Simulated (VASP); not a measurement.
# Pr4ScC (F-43m) in VASP: single point with PBE

Aim: the single point of Pr4ScC with PBE.

All numbers are computed with VASP 6.6.1; they aren't measurements. Logs are shortened: lines on timing, memory, paths and dates and some standing lists are left out, and cuts for length are marked.

**1. The cell of the first run**

The structure is cubic, space group F-43m (No. 216). The conventional cell has a = 8.457 Å, b = 8.457 Å, c = 8.457 Å, α = 90.00°, β = 90.00°, γ = 90.00°. Within 3.9 Å of Pr (site symmetry 3m) lie 6 Pr at 2.99 Å and 3 Sc at 3.51 Å and 3 C at 3.51 Å. Within 4.6 Å of Sc (site symmetry -43m) lie 12 Pr at 3.51 Å and 4 C at 3.66 Å. Within 4.6 Å of C (site symmetry -43m) lie 12 Pr at 3.51 Å and 4 Sc at 3.66 Å.

**2. Single point, PBE**

INCAR

```
PREC = Accurate
ENCUT = 520
EDIFF = 1E-7
ISMEAR = 0
SIGMA = 0.1
LREAL = F
LASPH = T
NELM = 60
ALGO = Normal
ISIF = 2
LWAVE = F
LCHARG = F
GGA = PE
NBANDS = 42
```

KPOINTS

```
Automatic mesh
0
Gamma
  4 4 4
```

POSCAR

```
Pr4ScC
1.0
    0.0000000000      4.2285227100      4.2285227100
    4.2285227100      0.0000000000      4.2285227100
    4.2285227100      4.2285227100      0.0000000000
Pr Sc C
4 1 1
Direct
    0.8748729900      0.3753810200      0.8748729900
    0.3753810200      0.8748729900      0.8748729900
    0.8748729900      0.8748729900      0.8748729900
    0.8748729900      0.8748729900      0.3753810200
    0.5000000000      0.5000000000      0.5000000000
    0.2500000000      0.2500000000      0.2500000000
```

Potentials or basis: VASP PAW PBE potentials, release 64 (Pr, Sc_sv, C).

On the command line:

```
$ cat potpaw_PBE.64/Pr/POTCAR potpaw_PBE.64/Sc_sv/POTCAR potpaw_PBE.64/C/POTCAR > POTCAR
$ mpirun -np 1 vasp_std > vasp.out
```

OUTCAR:

```text
PREC = Accurate
   ENCUT = 520
   EDIFF = 1E-7
   ISMEAR = 0
   LREAL = F
   LASPH = T
   NELM = 60
   ISIF = 2
   GGA = PE

 ion  position               nearest neighbor table
   1  0.875  0.375  0.875-   2 2.99   3 2.99   4 2.99   2 2.99   4 2.99   3 2.99
   2  0.375  0.875  0.875-   1 2.99   3 2.99   4 2.99   1 2.99   4 2.99   3 2.99
   3  0.875  0.875  0.875-   1 2.99   2 2.99   4 2.99   2 2.99   1 2.99   4 2.99
   4  0.875  0.875  0.375-   1 2.99   2 2.99   3 2.99   1 2.99   2 2.99   3 2.99
   5  0.500  0.500  0.500-
   6  0.250  0.250  0.250-

  LATTYP: Found a face centered cubic cell.
 ALAT       =     8.4570454200

  Lattice vectors:

 A1 = (   0.0000000000,   4.2285227100,   4.2285227100)
 A2 = (   4.2285227100,   0.0000000000,   4.2285227100)
 A3 = (   4.2285227100,   4.2285227100,   0.0000000000)

Analysis of symmetry for initial positions (statically):
=====================================================================
 Subroutine PRICEL returns:
 Original cell was already a primitive cell.

 Routine SETGRP: Setting up the symmetry group for a
 face centered cubic supercell.

 Subroutine GETGRP returns: Found 24 space group operations
 (whereof 24 operations were pure point group operations)
 out of a pool of 48 trial point group operations.

The static configuration has the point symmetry T_d .

Analysis of symmetry for dynamics (positions and initial velocities):
=====================================================================
 Subroutine PRICEL returns:
 Original cell was already a primitive cell.

 Routine SETGRP: Setting up the symmetry group for a
 face centered cubic supercell.

 Subroutine GETGRP returns: Found 24 space group operations
 (whereof 24 operations were pure point group operations)
 out of a pool of 48 trial point group operations.

The dynamic configuration has the point symmetry T_d .

 Subroutine INISYM returns: Found 24 space group operations
 (whereof 24 operations are pure point group operations),
 and found     1 'primitive' translations

----------------------------------------------------------------------------------------

                                     Primitive cell

  volume of cell :     151.2154

  direct lattice vectors                    reciprocal lattice vectors
     0.000000000  4.228522710  4.228522710    -0.118244606  0.118244606  0.118244606
     4.228522710  0.000000000  4.228522710     0.118244606 -0.118244606  0.118244606
[... 78 lines left out ...]
   EDIFFG = 0.1E-05   stopping-criterion for IOM
   NSW    =      0    number of steps for IOM
   IBRION =     -1    ionic relax: 0-MD 1-quasi-New 2-CG
   NFREE  =      0    steps in history (QN), initial steepest desc. (CG)
   ISIF   =      2    stress and relaxation
   ISYM   =      2    0-nonsym 1-usesym 2-fastsym
   POTIM  = 0.5000    time-step for ionic-motion
   TEBEG  =    0.0;   TEEND  =   0.0 temperature during run
   PSTRESS=    0.0 pullay stress
   NELECT =      67.0000    total number of electrons
   NUPDOWN=      -1.0000    fix difference up-down
   EMIN   =  10.00;   EMAX   =-10.00  energy-range for DOS
   EFERMI =   0.00;   METHOD = LEGACY
   ISMEAR =     0;   SIGMA  =   0.10  broadening in eV -4-tet -1-fermi 0-gaus
   EFERMI_NEDOS =   21; number of points for ismear=-14 and -15
   IALGO  =     38    algorithm
   IMIX   =      4    mixing-type and parameters
     AMIX     =   0.40;   BMIX     =  1.00
     AMIX_MAG =   1.60;   BMIX_MAG =  1.00
  volume/ion in A,a.u.               =      25.20       170.08
  Fermi-wavevector in a.u.,A,eV,Ry     =   1.248057  2.358486 21.193065  1.557646
  Thomas-Fermi vector in A             =   2.382161
   LORBIT       =      0    0 simple, 1 ext, 2 COOP (PROOUT), +10 PAW based schemes
   GGA     = PE    functional components
   LHFCALC =     F    Hartree Fock is set to
   AEXX    =    0.0000 exact exchange contribution
   IVDW    =     0    specifies the selected vdW correction
   LEPSILON=     F    determine dielectric tensor
   LRPA    =     F    only Hartree local field effects (RPA)
 non-spin polarized calculation
 Gauss-broadening in eV      SIGMA  =   0.10
  energy-cutoff  :      520.00
  volume of cell :      151.22
 maximum number of plane-waves:      4128
 NGX is ok and might be reduce to    48
   NGX = 23   NGY = 23   NGZ = 23

 number of electron      67.0000001 magnetization

 Free energy of the ion-electron system (eV)
  ---------------------------------------------------
  ext. energy  EPLUGINS =         0.00000000
  ---------------------------------------------------
  free energy    TOTEN  =       -30.18938763 eV

  energy without entropy =      -30.08825139  energy(sigma->0) =      -30.13881951

 E-fermi :   6.2203     XC(G=0): -10.5045

 val. band max:        6.1942432800   @ k =  -0.2500   0.5000   0.2500
 cond. band min:       6.2340335864   @ k =  -0.2500   0.2500   0.0000
 fundamental gap:      0.0397903064
 Fermi energy:         6.2202811811

 k-point     1 :       0.0000    0.0000    0.0000
  band No.  band energies     occupation
      1     -43.5840      2.00000
      2     -29.8929      2.00000
      3     -29.0008      2.00000
      4     -29.0008      2.00000
      5     -29.0008      2.00000
      6     -22.2138      2.00000
[... 349 lines left out ...]
     41       6.5853      0.00000
     42       6.6058      0.00000

------------------------ aborting loop because EDIFF is reached ----------------------------------------

  FORCE on cell =-STRESS in cart. coord.  units (eV):
  Direction    XX          YY          ZZ          XY          YZ          ZX
  --------------------------------------------------------------------------------------
  -------------------------------------------------------------------------------------
  Total       -6.6528332     -6.6528332     -6.6528332     -0.0000000      0.0000000      0.0000000
  in kB      -70.4889791    -70.4889791    -70.4889791     -0.0000000      0.0000000      0.0000000
  external PRESSURE =     -70.4889791 kB  Pullay stress =       0.0000000 kB

 VOLUME and BASIS-vectors are now :
 -----------------------------------------------------------------------------
  energy-cutoff  :      520.00
  volume of cell :      151.22
      direct lattice vectors                 reciprocal lattice vectors
     0.000000000  4.228522710  4.228522710    -0.118244606  0.118244606  0.118244606
     4.228522710  0.000000000  4.228522710     0.118244606 -0.118244606  0.118244606
     4.228522710  4.228522710  0.000000000     0.118244606  0.118244606 -0.118244606

 POSITION                                       TOTAL-FORCE (eV/Angst)
 -----------------------------------------------------------------------------------
      5.28673      7.39884      5.28673        -0.345455      0.345455     -0.345455
      7.39884      5.28673      5.28673         0.345455     -0.345455     -0.345455
      7.39884      7.39884      7.39884         0.345455      0.345455      0.345455
      5.28673      5.28673      7.39884        -0.345455     -0.345455      0.345455
      4.22852      4.22852      4.22852         0.000000      0.000000     -0.000000
      2.11426      2.11426      2.11426         0.000000      0.000000     -0.000000
 -----------------------------------------------------------------------------------
    total drift:                                0.000126      0.000126      0.000126

  FREE ENERGIE OF THE ION-ELECTRON SYSTEM (eV)
  ---------------------------------------------------
  free  energy   TOTEN  =       -30.1893876297 eV

  energy  without entropy=      -30.0882513873  energy(sigma->0) =      -30.13881951
```

stdout:

```text
POSCAR found type information on POSCAR PrScC
 POSCAR found :  3 types and       6 ions
 scaLAPACK will be used
 LDA part: xc-table for (Slater+PW92), standard interpolation
 POSCAR, INCAR and KPOINTS ok, starting setup
 FFT: planning ... GRIDC
 FFT: planning ... GRID_SOFT
 FFT: planning ... GRID
 WAVECAR not read
 entering main loop
```

Wall time 6.1 min (1 thread of AMD EPYC 7R13 (Zen 3), shared host); peak memory 0.33 GiB.

Results:

* Free energy: -30.1894 eV
* Pressure: -7.0 GPa
* Largest force: 0.598 eV/Å

Forces on the atoms (eV/Å):
```
Pr  -0.345  0.345 -0.345
Pr   0.345 -0.345 -0.345
Pr   0.345  0.345  0.345
Pr  -0.345 -0.345  0.345
Sc   0.000  0.000  0.000
C    0.000  0.000  0.000
```

Levels at points of the mesh, in eV from the Fermi level:
```tsv
k point	band 30	band 31	band 32	band 33	band 34	band 35	band 36	band 37	band 38	band 39
(0.00, 0.00, 0.00)	-0.29	-0.10	-0.10	-0.10	-0.04	-0.04	0.25	0.25	0.25	0.26
(0.50, 0.00, 0.00)	-0.16	-0.15	-0.15	-0.07	-0.07	0.02	0.23	0.23	0.29	0.31
(0.50, 0.50, 0.00)	-0.35	-0.18	-0.14	-0.14	-0.08	0.21	0.21	0.21	0.25	0.32
```

Caveat: spin-orbit coupling is left out, which moves the levels of the heavy elements; without U or exact exchange the f levels are misplaced, which can close gaps and shift moments and volumes. Spin polarisation is off, so any magnetic state and its effect on volume and gap are missing.
